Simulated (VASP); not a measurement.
# SrO (rocksalt type) (Immm) in VASP: electric field gradients with PBE

Aim: the electric field gradients of SrO (rocksalt type) with PBE.

All numbers are computed with VASP 6.6.1; they aren't measurements. Logs are shortened: lines on timing, memory, paths and dates and some standing lists are left out, and cuts for length are marked.

## 1. The cell of the first run

Symmetry: Immm, No. 71, orthorhombic system. The conventional cell has a = 3.637 Å, b = 3.710 Å, c = 5.195 Å, α = 90.00°, β = 90.00°, γ = 90.00°. Within 3.4 Å of Sr (site symmetry mmm) lie 6 O at 2.60 Å. Within 3.4 Å of O (site symmetry mmm) lie 6 Sr at 2.60 Å.

## 2. Electric field gradients, PBE (xy shear strain of +2 %)

File INCAR:

```
PREC = Accurate ; ENCUT = 520
EDIFF = 1E-8 ; ISMEAR = -1
SIGMA = 0.03 ; LREAL = F
LASPH = T ; NELM = 100
ALGO = Normal ; ISIF = 2
LWAVE = F ; LCHARG = F
GGA = PE ; LEFG = T
NBANDS = 15
```

File KPOINTS:

```
regular mesh
0
Gamma
  13 13 13
```

File POSCAR:

```
SrO
1.0
    0.0259740641      2.5974064114      2.5974064114
    2.5974064114      0.0259740641      2.5974064114
    2.6233804756      2.6233804756      0.0000000000
Sr O
1 1
Direct
    0.0000000000      0.0000000000      0.0000000000
    0.5000000000      0.5000000000      0.5000000000
```

Potentials or basis: VASP PAW PBE potentials, release 64 (Sr_sv, O).

On the command line:

```console
$ cat potpaw_PBE.64/Sr_sv/POTCAR potpaw_PBE.64/O/POTCAR > POTCAR
$ mpirun -np 1 vasp_std > vasp.out
```

OUTCAR:

```text
PREC = Accurate
   ENCUT = 520
   EDIFF = 1E-8
   ISMEAR = -1
   LREAL = F
   LASPH = T
   NELM = 100
   ISIF = 2
   GGA = PE

 ion  position               nearest neighbor table
   1  0.000  0.000  0.000-   2 2.60   2 2.60   2 2.60   2 2.60   2 2.60   2 2.60
   2  0.500  0.500  0.500-   1 2.60   1 2.60   1 2.60   1 2.60   1 2.60   1 2.60

  LATTYP: Found a body centered orthorhombic cell.
 ALAT       =     3.6365545003
 B/A-ratio  =     1.0202020202
 C/A-ratio  =     1.4284985478

  Lattice vectors:

 A1 = (   2.5974064115,   0.0259740642,  -2.5974064114)
 A2 = (  -2.5974064114,  -0.0259740641,  -2.5974064114)
 A3 = (   0.0259740641,   2.5974064114,   2.5974064114)

Analysis of symmetry for initial positions (statically):
=====================================================================
 Subroutine PRICEL returns:
 Original cell was already a primitive cell.

 Routine SETGRP: Setting up the symmetry group for a
 body centered orthorhombic supercell.

 Subroutine GETGRP returns: Found  8 space group operations
 (whereof  8 operations were pure point group operations)
 out of a pool of  8 trial point group operations.

The static configuration has the point symmetry D_2h.

Analysis of symmetry for dynamics (positions and initial velocities):
=====================================================================
 Subroutine PRICEL returns:
 Original cell was already a primitive cell.

 Routine SETGRP: Setting up the symmetry group for a
 body centered orthorhombic supercell.

 Subroutine GETGRP returns: Found  8 space group operations
 (whereof  8 operations were pure point group operations)
 out of a pool of  8 trial point group operations.

The dynamic configuration has the point symmetry D_2h.

 Subroutine INISYM returns: Found  8 space group operations
 (whereof  8 operations are pure point group operations),
 and found     1 'primitive' translations

----------------------------------------------------------------------------------------

                                     Primitive cell

  volume of cell :      35.0434

  direct lattice vectors                    reciprocal lattice vectors
     0.025974064  2.597406411  2.597406411    -0.194444159  0.194444159  0.192499717
     2.597406411  0.025974064  2.597406411     0.194444159 -0.194444159  0.192499717
     2.623380476  2.623380476  0.000000000     0.190593780  0.190593780 -0.192499717

  length of vectors
     3.673379205  3.673379205  3.710020248     0.335668293  0.335668293  0.331222159

  position of ions in fractional coordinates (direct lattice)
     0.000000000  0.000000000  0.000000000
     0.500000000  0.500000000  0.500000000

  ion indices of the primitive-cell ions
   primitive index   ion index
                 1           1
                 2           2

----------------------------------------------------------------------------------------

 KPOINTS: regular mesh

Automatic generation of k-mesh.
 Grid dimensions read from file:
 generate k-points for:   13   13   13

 Generating k-lattice:

  Cartesian coordinates                     Fractional coordinates (reciprocal lattice)
    -0.014957243  0.014957243  0.014807671     0.076923077  0.000000000  0.000000000
     0.014957243 -0.014957243  0.014807671     0.000000000  0.076923077  0.000000000
     0.014661060  0.014661060 -0.014807671     0.000000000  0.000000000  0.076923077

  Length of vectors
     0.025820638  0.025820638  0.025478628

  Shift w.r.t. Gamma in fractional coordinates (k-lattice)
     0.000000000  0.000000000  0.000000000

 Subroutine IBZKPT returns following result:
 ===========================================

 Found    343 irreducible k-points:

 Following reciprocal coordinates:
            Coordinates               Weight
  0.000000  0.000000  0.000000      1.000000
  0.076923  0.000000  0.000000      4.000000
  0.153846  0.000000  0.000000      4.000000
  0.230769  0.000000  0.000000      4.000000
  0.307692  0.000000  0.000000      4.000000
  0.384615 -0.000000  0.000000      4.000000
[... 16 lines left out ...]
  0.384615  0.153846  0.000000      4.000000
  0.461538  0.153846  0.000000      4.000000
 [... further k-points ...]
   k-points           NKPTS =    343   k-points in BZ     NKDIM =    343   number of bands    NBANDS=     15
   number of dos      NEDOS =    301   number of ions     NIONS =      2
   total plane-waves  NPLWV =  21952
   dimension x,y,z NGX =    28 NGY =   28 NGZ =   28
   dimension x,y,z NGXF=    56 NGYF=   56 NGZF=   56
   ions per type =               1   1
   NGX,Y,Z   is equivalent  to a cutoff of  12.67, 12.67, 12.55 a.u.
   NGXF,Y,Z  is equivalent  to a cutoff of  25.34, 25.34, 25.09 a.u.
 SYSTEM =  unknown system
   PREC   = accura    normal or accurate (medium, high low for compatibility)
   ISTART =      0    job   : 0-new  1-cont  2-samecut
   ICHARG =      2    charge: 1-file 2-atom 10-const
   ISPIN  =      1    spin polarized calculation?
   LNONCOLLINEAR =      F non collinear calculations
   LSORBIT =      F    spin-orbit coupling
   LASPH  =      T    aspherical Exc in radial PAW
   ENCUT  =  520.0 eV  38.22 Ry    6.18 a.u.   6.83  6.83  6.90*2*pi/ulx,y,z
   NELM   =    100;   NELMIN=  2; NELMDL= -5     # of ELM steps
   EDIFF  = 0.1E-07   stopping-criterion for ELM
   LREAL  =      F    real-space projection
   EDIFFG = 0.1E-06   stopping-criterion for IOM
   NSW    =      0    number of steps for IOM
   IBRION =     -1    ionic relax: 0-MD 1-quasi-New 2-CG
   NFREE  =      0    steps in history (QN), initial steepest desc. (CG)
   ISIF   =      2    stress and relaxation
   ISYM   =      2    0-nonsym 1-usesym 2-fastsym
   POTIM  = 0.5000    time-step for ionic-motion
   TEBEG  =    0.0;   TEEND  =   0.0 temperature during run
   PSTRESS=    0.0 pullay stress
   NELECT =      16.0000    total number of electrons
   NUPDOWN=      -1.0000    fix difference up-down
   EMIN   =  10.00;   EMAX   =-10.00  energy-range for DOS
   EFERMI =   0.00;   METHOD = LEGACY
   ISMEAR =    -1;   SIGMA  =   0.03  broadening in eV -4-tet -1-fermi 0-gaus
   EFERMI_NEDOS =   21; number of points for ismear=-14 and -15
   IALGO  =     38    algorithm
   IMIX   =      4    mixing-type and parameters
     AMIX     =   0.40;   BMIX     =  1.00
     AMIX_MAG =   1.60;   BMIX_MAG =  1.00
  volume/ion in A,a.u.               =      17.52       118.24
  Fermi-wavevector in a.u.,A,eV,Ry     =   1.260606  2.382200 21.621395  1.589128
  Thomas-Fermi vector in A             =   2.394107
   LORBIT       =      0    0 simple, 1 ext, 2 COOP (PROOUT), +10 PAW based schemes
   GGA     = PE    functional components
   LHFCALC =     F    Hartree Fock is set to
   AEXX    =    0.0000 exact exchange contribution
   IVDW    =     0    specifies the selected vdW correction
   LEPSILON=     F    determine dielectric tensor
   LRPA    =     F    only Hartree local field effects (RPA)
 non-spin polarized calculation
  energy-cutoff  :      520.00
  volume of cell :       35.04
 maximum number of plane-waves:       961
   NGX = 13   NGY = 13   NGZ = 13

 number of electron      16.0000000 magnetization

 Free energy of the ion-electron system (eV)
  ---------------------------------------------------
  ext. energy  EPLUGINS =         0.00000000
  ---------------------------------------------------
  free energy    TOTEN  =       -12.05227164 eV

  energy without entropy =      -12.05227164  energy(sigma->0) =      -12.05227164

 E-fermi :   2.0848     XC(G=0):  -9.8831

 val. band max:        1.5456861854   @ k =   0.0000   0.0000   0.0000
 cond. band min:       4.8279893180   @ k =   0.4615   0.4615   0.0000
 fundamental gap:      3.2823031326
 Fermi energy:         2.0848261084

 k-point     1 :       0.0000    0.0000    0.0000
  band No.  band energies     occupation
      1     -30.9784      2.00000
      2     -13.5291      2.00000
      3     -12.6496      2.00000
      4     -12.6463      2.00000
      5     -12.6420      2.00000
      6       1.5019      2.00000
      7       1.5223      2.00000
      8       1.5457      2.00000
      9       5.2876      0.00000
     10       7.5444      0.00000
     11       7.6611      0.00000
     12       7.7844      0.00000
     13       9.7658      0.00000
     14       9.7665      0.00000
     15      14.0847      0.00000
[... 397 lines left out ...]
 k-point    24 :       0.4615    0.1538    0.0000
  band No.  band energies     occupation
      1     -30.8530      2.00000
      2     -14.7726      2.00000
      3     -12.8510      2.00000
      4     -12.7911      2.00000
      5     -11.7415      2.00000
      6      -0.1378      2.00000
      7       0.6014      2.00000
      8       0.6813      2.00000
      9       7.3513      0.00000
     10       8.7097      0.00000
     11      10.4250      0.00000
     12      10.5628      0.00000
     13      12.5076      0.00000
     14      12.9572      0.00000
     15      15.5988      0.00000

 [... further k-points ...]
[... 5 lines left out ...]
  --------------------------------------------------------------------------------------
  -------------------------------------------------------------------------------------
  Total        0.1137434      0.1137434      0.1077403     -0.2375297     -0.0000000     -0.0000000
  in kB        5.2003247      5.2003247      4.9258636    -10.8598104     -0.0000000     -0.0000000
  external PRESSURE =       5.1088377 kB  Pullay stress =       0.0000000 kB

 VOLUME and BASIS-vectors are now :
 -----------------------------------------------------------------------------
  energy-cutoff  :      520.00
  volume of cell :       35.04
      direct lattice vectors                 reciprocal lattice vectors
     0.025974064  2.597406411  2.597406411    -0.194444159  0.194444159  0.192499717
     2.597406411  0.025974064  2.597406411     0.194444159 -0.194444159  0.192499717
     2.623380476  2.623380476  0.000000000     0.190593780  0.190593780 -0.192499717

 POSITION                                       TOTAL-FORCE (eV/Angst)
 -----------------------------------------------------------------------------------
      0.00000      0.00000      0.00000         0.000000      0.000000     -0.000000
      2.62338      2.62338      2.59741        -0.000000     -0.000000      0.000000
 -----------------------------------------------------------------------------------
    total drift:                                0.000000      0.000000      0.000000

  FREE ENERGIE OF THE ION-ELECTRON SYSTEM (eV)
  ---------------------------------------------------
  free  energy   TOTEN  =       -12.0522716393 eV

  energy  without entropy=      -12.0522716392  energy(sigma->0) =      -12.05227164

 Electric field gradients (V/A^2)
---------------------------------------------------------------------
 ion       V_xx      V_yy      V_zz      V_xy      V_xz      V_yz
---------------------------------------------------------------------
   1       0.087     0.087    -0.173    -7.252     0.000     0.000
   2      -0.016    -0.016     0.031     1.104     0.001     0.001
---------------------------------------------------------------------

 Electric field gradients after diagonalization (V/A^2)
 (convention: |V_zz| > |V_xx| > |V_yy|)
----------------------------------------------------------------------
 ion       V_xx      V_yy      V_zz     asymmetry (V_yy - V_xx)/ V_zz
----------------------------------------------------------------------
   1      -7.165    -0.173     7.338       0.953
   2       1.088     0.031    -1.119       0.944
----------------------------------------------------------------------

           NMR quadrupolar parameters

 Cq : quadrupolar parameter    Cq=e*Q*V_zz/h
 eta: asymmetry parameters     (V_yy - V_xx)/ V_zz
 Q  : nuclear electric quadrupole moment in mb (millibarn)
----------------------------------------------------------------------
 ion       Cq(MHz)       eta       Q (mb)
----------------------------------------------------------------------
   1       0.018       0.953       1.000
   2      -0.003       0.944       1.000
----------------------------------------------------------------------
```

Run time: 1.7 min. Hardware: 1 thread of Intel Xeon 6975P-C (Granite Rapids), shared host; peak memory 0.3 GiB.

Results:

```yaml
Free_energy: -12.0523 eV
Pressure: 0.5 GPa
Band_gap_on_the_k_mesh: 3.28 eV (least direct gap 3.39 eV)
Largest_electric_field_gradient_by_atom: Sr +7.3; O -1.1 V/Å²
```

Electric field gradients, principal values (V/Å²):
```csv
atom,least,middle,greatest (by size)
1 Sr,-0.173,-7.165,7.338
2 O,0.031,1.088,-1.119
```

Caveat: the cell differs from its parent crystal (xy shear strain of +2 %); without QUAD_EFG the Cq values of the log hold for a quadrupole moment of 1 mb, not for the nuclei. A k mesh can miss the band edges.
